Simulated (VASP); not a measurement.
# Cr (Im-3m) in VASP: notebook

Cr is run at these levels: LDA; tasks: single point.

Everything below comes from runs of VASP 6.6.1. Logs are shortened: lines on timing, memory, paths and dates and some standing lists are left out, and cuts for length are marked.

**1. The cell of the first run**

It takes space group Im-3m (No. 229, cubic). Conventional cell: a = 2.751 Å, b = 2.751 Å, c = 2.751 Å, α = 90.00°, β = 90.00°, γ = 90.00°. Cr (site symmetry m-3m) has 14 Cr at 2.38 to 2.75 Å within 3.1 Å.

**2. Single point, LDA (volume scaled by 0.960)**

INCAR reads:

```
SYSTEM = Cr
PREC = Accurate
ENCUT = 520
EDIFF = 1E-7
ISMEAR = 0
SIGMA = 0.05
LREAL = .FALSE.
LASPH = .TRUE.
NELM = 80
ALGO = Normal
ISIF = 2
LWAVE = .FALSE.
LCHARG = .FALSE.
GGA = CA
NBANDS = 12
```

KPOINTS reads:

```
regular mesh
0
G
  22 22 22
  0 0 0
```

POSCAR reads:

```
Cr
1.0
   -1.3753891008      1.3753891008      1.3753891008
    1.3753891008     -1.3753891008      1.3753891008
    1.3753891008      1.3753891008     -1.3753891008
Cr
1
Direct
    0.0000000000      0.0000000000      0.0000000000
```

Potentials or basis: VASP PAW LDA potentials, release 64 (Cr_pv).

Command:

```
$ cat potpaw_LDA.64/Cr_pv/POTCAR > POTCAR
$ mpirun -np 1 vasp_std > vasp.out
```

OUTCAR:

```text
SYSTEM = Cr
   PREC = Accurate
   ENCUT = 520
   EDIFF = 1E-7
   ISMEAR = 0
   LREAL = .FALSE.
   LASPH = .TRUE.
   NELM = 80
   ISIF = 2
   GGA = CA

 ion  position               nearest neighbor table
   1  0.000  0.000  0.000-

  LATTYP: Found a body centered cubic cell.
 ALAT       =     2.7507782016

  Lattice vectors:

 A1 = (  -1.3753891008,   1.3753891008,   1.3753891008)
 A2 = (   1.3753891008,  -1.3753891008,   1.3753891008)
 A3 = (   1.3753891008,   1.3753891008,  -1.3753891008)

Analysis of symmetry for initial positions (statically):
=====================================================================
 Subroutine PRICEL returns:
 Original cell was already a primitive cell.

 Routine SETGRP: Setting up the symmetry group for a
 body centered cubic supercell.

 Subroutine GETGRP returns: Found 48 space group operations
 (whereof 48 operations were pure point group operations)
 out of a pool of 48 trial point group operations.

The static configuration has the point symmetry O_h .

Analysis of symmetry for dynamics (positions and initial velocities):
=====================================================================
 Subroutine PRICEL returns:
 Original cell was already a primitive cell.

 Routine SETGRP: Setting up the symmetry group for a
 body centered cubic supercell.

 Subroutine GETGRP returns: Found 48 space group operations
 (whereof 48 operations were pure point group operations)
 out of a pool of 48 trial point group operations.

The dynamic configuration has the point symmetry O_h .

 Subroutine INISYM returns: Found 48 space group operations
 (whereof 48 operations are pure point group operations),
 and found     1 'primitive' translations

----------------------------------------------------------------------------------------

                                     Primitive cell

  volume of cell :      10.4073

  direct lattice vectors                    reciprocal lattice vectors
    -1.375389101  1.375389101  1.375389101     0.000000000  0.363533490  0.363533490
     1.375389101 -1.375389101  1.375389101     0.363533490  0.000000000  0.363533490
     1.375389101  1.375389101 -1.375389101     0.363533490  0.363533490  0.000000000

  length of vectors
     2.382243803  2.382243803  2.382243803     0.514113992  0.514113992  0.514113992

  position of ions in fractional coordinates (direct lattice)
     0.000000000  0.000000000  0.000000000

  ion indices of the primitive-cell ions
   primitive index   ion index
[... 76 lines left out ...]
   NSW    =      0    number of steps for IOM
   IBRION =     -1    ionic relax: 0-MD 1-quasi-New 2-CG
   NFREE  =      0    steps in history (QN), initial steepest desc. (CG)
   ISIF   =      2    stress and relaxation
   ISYM   =      2    0-nonsym 1-usesym 2-fastsym
   POTIM  = 0.5000    time-step for ionic-motion
   TEBEG  =    0.0;   TEEND  =   0.0 temperature during run
   PSTRESS=    0.0 pullay stress
   NELECT =      12.0000    total number of electrons
   NUPDOWN=      -1.0000    fix difference up-down
   EMIN   =  10.00;   EMAX   =-10.00  energy-range for DOS
   EFERMI =   0.00;   METHOD = LEGACY
   ISMEAR =     0;   SIGMA  =   0.05  broadening in eV -4-tet -1-fermi 0-gaus
   EFERMI_NEDOS =   21; number of points for ismear=-14 and -15
   IALGO  =     38    algorithm
   IMIX   =      4    mixing-type and parameters
     AMIX     =   0.40;   BMIX     =  1.00
     AMIX_MAG =   1.60;   BMIX_MAG =  1.00
  volume/ion in A,a.u.               =      10.41        70.23
  Fermi-wavevector in a.u.,A,eV,Ry     =   1.716681  3.244057 40.096296  2.946995
  Thomas-Fermi vector in A             =   2.793822
   LORBIT       =      0    0 simple, 1 ext, 2 COOP (PROOUT), +10 PAW based schemes
   GGA     = CA    functional components
   LHFCALC =     F    Hartree Fock is set to
   AEXX    =    0.0000 exact exchange contribution
   IVDW    =     0    specifies the selected vdW correction
   LEPSILON=     F    determine dielectric tensor
   LRPA    =     F    only Hartree local field effects (RPA)
 non-spin polarized calculation
 Gauss-broadening in eV      SIGMA  =   0.05
  energy-cutoff  :      520.00
  volume of cell :       10.41
 maximum number of plane-waves:       321
 NGX is ok and might be reduce to    18
   NGX =  9   NGY =  9   NGZ =  9

 number of electron      11.9999998 magnetization

 Free energy of the ion-electron system (eV)
  ---------------------------------------------------
  ext. energy  EPLUGINS =         0.00000000
  ---------------------------------------------------
  free energy    TOTEN  =       -10.60917516 eV

  energy without entropy =      -10.60782566  energy(sigma->0) =      -10.60850041

 E-fermi :  12.3755     XC(G=0): -14.6236

 val. band max:       12.3590669868   @ k =  -0.1818   0.1818   0.0455
 cond. band min:      12.3799389622   @ k =  -0.4091   0.4545   0.2727
 fundamental gap:      0.0208719755
 Fermi energy:        12.3754818355

 k-point     1 :       0.0000    0.0000    0.0000
  band No.  band energies     occupation
      1     -29.8151      2.00000
      2     -29.8151      2.00000
      3     -29.8151      2.00000
      4       4.2330      2.00000
      5      11.2973      2.00000
      6      11.2973      2.00000
      7      11.2973      2.00000
      8      13.5977      0.00000
      9      13.5977      0.00000
     10      17.7815      0.00000
     11      35.4949      0.00000
     12      35.4949      0.00000
[... 331 lines left out ...]
 k-point    24 :       0.1364    0.0909   -0.0000
  band No.  band energies     occupation
      1     -30.2698      2.00000
      2     -29.9306      2.00000
      3     -29.8505      2.00000
      4       5.9508      2.00000
      5      10.7214      2.00000
      6      10.8715      2.00000
      7      12.6656      0.00000
      8      13.0755      0.00000
      9      13.7565      0.00000
     10      17.7814      0.00000
     11      32.7224      0.00000
     12      34.0382      0.00000

 [... further k-points ...]
[... 5 lines left out ...]
  --------------------------------------------------------------------------------------
  -------------------------------------------------------------------------------------
  Total        0.8812105      0.8812105      0.8812105     -0.0000000     -0.0000000     -0.0000000
  in kB      135.6605366    135.6605366    135.6605366     -0.0000000     -0.0000000     -0.0000000
  external PRESSURE =     135.6605366 kB  Pullay stress =       0.0000000 kB

 VOLUME and BASIS-vectors are now :
 -----------------------------------------------------------------------------
  energy-cutoff  :      520.00
  volume of cell :       10.41
      direct lattice vectors                 reciprocal lattice vectors
    -1.375389101  1.375389101  1.375389101     0.000000000  0.363533490  0.363533490
     1.375389101 -1.375389101  1.375389101     0.363533490  0.000000000  0.363533490
     1.375389101  1.375389101 -1.375389101     0.363533490  0.363533490  0.000000000

 POSITION                                       TOTAL-FORCE (eV/Angst)
 -----------------------------------------------------------------------------------
      0.00000      0.00000      0.00000         0.000000      0.000000      0.000000
 -----------------------------------------------------------------------------------
    total drift:                                0.000000     -0.000000      0.000000

  FREE ENERGIE OF THE ION-ELECTRON SYSTEM (eV)
  ---------------------------------------------------
  free  energy   TOTEN  =       -10.6091751570 eV

  energy  without entropy=      -10.6078256637  energy(sigma->0) =      -10.60850041
```

It took 43 s on 1 thread of AMD EPYC 7R43 (Zen 3), shared host; peak memory 0.11 GiB.

What came out:

* Free energy: -10.6092 eV
* Pressure: 13.6 GPa
* Band gap on the k mesh: zero (band 6 reaches 15.22 eV, above the bottom of band 7 at 11.30 eV)

Caveat: the run has no spin polarisation. Spin polarisation is off, so any magnetic state and its effect on volume and gap are missing.

**3. Single point, LDA (volume scaled by 0.980)**

Edit INCAR of step 2 so:

```diff
@@ -8,3 +8,3 @@
 LASPH = .TRUE.
-NELM = 80
+NELM = 60
 ALGO = Normal
@@ -13,3 +13,2 @@
 LCHARG = .FALSE.
-GGA = CA
 NBANDS = 12
```

KPOINTS is that of step 2.

POSCAR reads:

```
Cr
1.0
   -1.3848748426      1.3848748426      1.3848748426
    1.3848748426     -1.3848748426      1.3848748426
    1.3848748426      1.3848748426     -1.3848748426
Cr
1
Direct
    0.0000000000      0.0000000000      0.0000000000
```

Potentials or basis: VASP PAW LDA potentials, release 64 (Cr_pv).

Command:

```
$ cat potpaw_LDA.64/Cr_pv/POTCAR > POTCAR
$ mpirun -np 1 vasp_std > vasp.out
```

OUTCAR:

```text
SYSTEM = Cr
   PREC = Accurate
   ENCUT = 520
   EDIFF = 1E-7
   ISMEAR = 0
   LREAL = .FALSE.
   LASPH = .TRUE.
   NELM = 60
   ISIF = 2

 ion  position               nearest neighbor table
   1  0.000  0.000  0.000-

  LATTYP: Found a body centered cubic cell.
 ALAT       =     2.7697496852

  Lattice vectors:

 A1 = (  -1.3848748426,   1.3848748426,   1.3848748426)
 A2 = (   1.3848748426,  -1.3848748426,   1.3848748426)
 A3 = (   1.3848748426,   1.3848748426,  -1.3848748426)

Analysis of symmetry for initial positions (statically):
=====================================================================
 Subroutine PRICEL returns:
 Original cell was already a primitive cell.

 Routine SETGRP: Setting up the symmetry group for a
 body centered cubic supercell.

 Subroutine GETGRP returns: Found 48 space group operations
 (whereof 48 operations were pure point group operations)
 out of a pool of 48 trial point group operations.

The static configuration has the point symmetry O_h .

Analysis of symmetry for dynamics (positions and initial velocities):
=====================================================================
 Subroutine PRICEL returns:
 Original cell was already a primitive cell.

 Routine SETGRP: Setting up the symmetry group for a
 body centered cubic supercell.

 Subroutine GETGRP returns: Found 48 space group operations
 (whereof 48 operations were pure point group operations)
 out of a pool of 48 trial point group operations.

The dynamic configuration has the point symmetry O_h .

 Subroutine INISYM returns: Found 48 space group operations
 (whereof 48 operations are pure point group operations),
 and found     1 'primitive' translations

----------------------------------------------------------------------------------------

                                     Primitive cell

  volume of cell :      10.6241

[... 108 lines left out ...]
  Fermi-wavevector in a.u.,A,eV,Ry     =   1.704923  3.221837 39.548895  2.906762
  Thomas-Fermi vector in A             =   2.784237
   LORBIT       =      0    0 simple, 1 ext, 2 COOP (PROOUT), +10 PAW based schemes
   GGA     = CA    functional components
   LHFCALC =     F    Hartree Fock is set to
   AEXX    =    0.0000 exact exchange contribution
   IVDW    =     0    specifies the selected vdW correction
   LEPSILON=     F    determine dielectric tensor
   LRPA    =     F    only Hartree local field effects (RPA)
 non-spin polarized calculation
 Gauss-broadening in eV      SIGMA  =   0.05
  energy-cutoff  :      520.00
  volume of cell :       10.62
 maximum number of plane-waves:       321
 NGX is ok and might be reduce to    18
   NGX =  9   NGY =  9   NGZ =  9

 number of electron      12.0000006 magnetization

 Free energy of the ion-electron system (eV)
  ---------------------------------------------------
  ext. energy  EPLUGINS =         0.00000000
  ---------------------------------------------------
  free energy    TOTEN  =       -10.62279047 eV

  energy without entropy =      -10.62147972  energy(sigma->0) =      -10.62213509

 E-fermi :  12.0496     XC(G=0): -14.4992

 val. band max:       12.0364964225   @ k =  -0.1818   0.1818   0.0455
 cond. band min:      12.0562392815   @ k =  -0.4091   0.4545   0.2727
 fundamental gap:      0.0197428590
 Fermi energy:        12.0495635606

 k-point     1 :       0.0000    0.0000    0.0000
  band No.  band energies     occupation
      1     -30.1728      2.00000
      2     -30.1728      2.00000
      3     -30.1728      2.00000
      4       3.9736      2.00000
      5      11.0045      2.00000
      6      11.0045      2.00000
      7      11.0045      2.00000
      8      13.2425      0.00000
      9      13.2425      0.00000
     10      17.4397      0.00000
     11      35.0172      0.00000
     12      35.0172      0.00000
[... 331 lines left out ...]
 k-point    24 :       0.1364    0.0909   -0.0000
  band No.  band energies     occupation
      1     -30.5991      2.00000
      2     -30.2814      2.00000
      3     -30.2059      2.00000
      4       5.6646      2.00000
      5      10.4458      2.00000
      6      10.5914      2.00000
      7      12.3331      0.00000
      8      12.7374      0.00000
      9      13.3954      0.00000
     10      17.4396      0.00000
     11      32.1580      0.00000
     12      33.4784      0.00000

 [... further k-points ...]
[... 5 lines left out ...]
  --------------------------------------------------------------------------------------
  -------------------------------------------------------------------------------------
  Total        0.4328249      0.4328249      0.4328249     -0.0000000     -0.0000000      0.0000000
  in kB       65.2726441     65.2726441     65.2726441     -0.0000000     -0.0000000      0.0000000
  external PRESSURE =      65.2726441 kB  Pullay stress =       0.0000000 kB

 VOLUME and BASIS-vectors are now :
 -----------------------------------------------------------------------------
  energy-cutoff  :      520.00
  volume of cell :       10.62
      direct lattice vectors                 reciprocal lattice vectors
    -1.384874843  1.384874843  1.384874843     0.000000000  0.361043457  0.361043457
     1.384874843 -1.384874843  1.384874843     0.361043457  0.000000000  0.361043457
     1.384874843  1.384874843 -1.384874843     0.361043457  0.361043457  0.000000000

 POSITION                                       TOTAL-FORCE (eV/Angst)
 -----------------------------------------------------------------------------------
      0.00000      0.00000      0.00000        -0.000000     -0.000000     -0.000000
 -----------------------------------------------------------------------------------
    total drift:                                0.000000     -0.000000      0.000000

  FREE ENERGIE OF THE ION-ELECTRON SYSTEM (eV)
  ---------------------------------------------------
  free  energy   TOTEN  =       -10.6227904707 eV

  energy  without entropy=      -10.6214797190  energy(sigma->0) =      -10.62213509
```

OSZICAR:

```text
N       E                     dE             d eps       ncg     rms          rms(c)
DAV:   1     0.774899397905E+02    0.77490E+02   -0.70151E+03  7960   0.121E+03
DAV:   2    -0.110808914592E+02   -0.88571E+02   -0.85096E+02  8032   0.297E+02
DAV:   3    -0.122457919066E+02   -0.11649E+01   -0.11581E+01  8532   0.410E+01
DAV:   4    -0.122514388906E+02   -0.56470E-02   -0.56469E-02  8408   0.284E+00
DAV:   5    -0.122515036805E+02   -0.64790E-04   -0.64791E-04  8428   0.280E-01    0.121E+01
DAV:   6    -0.106653051936E+02    0.15862E+01   -0.39129E+00  8260   0.343E+01    0.141E+00
DAV:   7    -0.106375509884E+02    0.27754E-01   -0.43365E-02  8068   0.280E+00    0.778E-01
DAV:   8    -0.106227658738E+02    0.14785E-01   -0.37944E-03  8500   0.100E+00    0.765E-02
DAV:   9    -0.106227842900E+02   -0.18416E-04   -0.26742E-04  7980   0.250E-01    0.124E-02
DAV:  10    -0.106227904756E+02   -0.61855E-05   -0.54180E-06  8748   0.412E-02    0.352E-03
DAV:  11    -0.106227904707E+02    0.48672E-08   -0.28509E-07  8172   0.822E-03
   1 F= -.10622790E+02 E0= -.10622135E+02  d E =-.131075E-02
```

stdout:

```text
POSCAR found type information on POSCAR Cr
 POSCAR found :  1 types and       1 ions
 scaLAPACK will be used
 LDA part: xc-table for (Slater(with rela. corr.)+CA(PZ))
 , standard interpolation
 POSCAR, INCAR and KPOINTS ok, starting setup
 FFT: planning ... GRIDC
 FFT: planning ... GRID_SOFT
 FFT: planning ... GRID
 WAVECAR not read
 entering main loop
```

Run time: 38 s. Hardware: 1 thread of AMD EPYC 7R43 (Zen 3), shared host; peak memory 0.11 GiB.

Results:

```
Free energy            : -10.6228 eV
Pressure               : 6.5 GPa
Band gap on the k mesh : zero (band 6 reaches 14.81 eV, above the bottom of band 7 at 11.00 eV)
```

Levels at points of the mesh, in eV from the Fermi level:
| k point | band 4 | band 5 | band 6 | band 7 | band 8 | band 9 |
| --- | --- | --- | --- | --- | --- | --- |
| (0.00, 0.00, 0.00) | -8.08 | -1.05 | -1.05 | -1.05 | 1.19 | 1.19 |
| (0.50, 0.00, 0.00) | -4.88 | -2.79 | 1.23 | 1.44 | 1.59 | 3.21 |
| (0.50, 0.50, 0.50) | -4.91 | -4.91 | 2.76 | 2.76 | 2.76 | 5.39 |

Caveat: the run has no spin polarisation.
